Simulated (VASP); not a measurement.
A run of VASP 6.6.1 is set up as follows.

INCAR

```
SYSTEM = H3CF
ALGO = Normal
DIPOL = 0.5 0.5 0.659
EDIFF = 1E-6
ENCUT = 520
GGA = PE
IDIPOL = 3
ISIF = 2
ISMEAR = 0
IVDW = 12
LASPH = .True.
LCHARG = .False.
LDIPOL = .True.
LREAL = .False.
LWAVE = .False.
NBANDS = 15
NELM = 60
PREC = Accurate
SIGMA = 0.1
```

KPOINTS

```
k-points
0
Gamma
  4 4 1
  0 0 0
```

POSCAR

```
H3CF
1.0
    5.7606628201      0.0000000000      0.0000000000
   -2.8803314101      4.9888803449      0.0000000000
    0.0000000000      0.0000000000     24.4565614965
C F H
1 1 3
Direct
    0.0888794656      0.7590916828      0.6595886467
    0.0062284817      0.9463826994      0.6489809906
   -0.0519076393      0.5686575576      0.6396331134
    0.2911399540      0.8356541377      0.6426820744
    0.0888219202      0.7321571344      0.7040171864
```

Potentials or basis: VASP PAW PBE potentials, release 64 (C, F, H).

The run is started by

```bash
$ cat potpaw_PBE.64/C/POTCAR potpaw_PBE.64/F/POTCAR potpaw_PBE.64/H/POTCAR > POTCAR
$ mpirun -np 1 vasp_std > vasp.out
```

Q: What does it give for the gap between the frontier levels?

A: 6.88 eV (least direct gap 6.93 eV).

Q: What does it give for the dispersion energy per atom?

A: -0.009 eV.

Forces in eV/Å, atoms in the order of the input:
```
C    0.159 -0.172 -0.076
F   -0.174  0.159 -0.039
H    0.000  0.028  0.048
H   -0.020  0.004  0.054
H    0.035 -0.019  0.013
```

The PBE+D3(BJ) single point behind this (5 atoms in its input) took 2.1 min (wall time) on one MPI rank of Intel Xeon 6975P-C (Granite Rapids). The host was shared with other jobs.
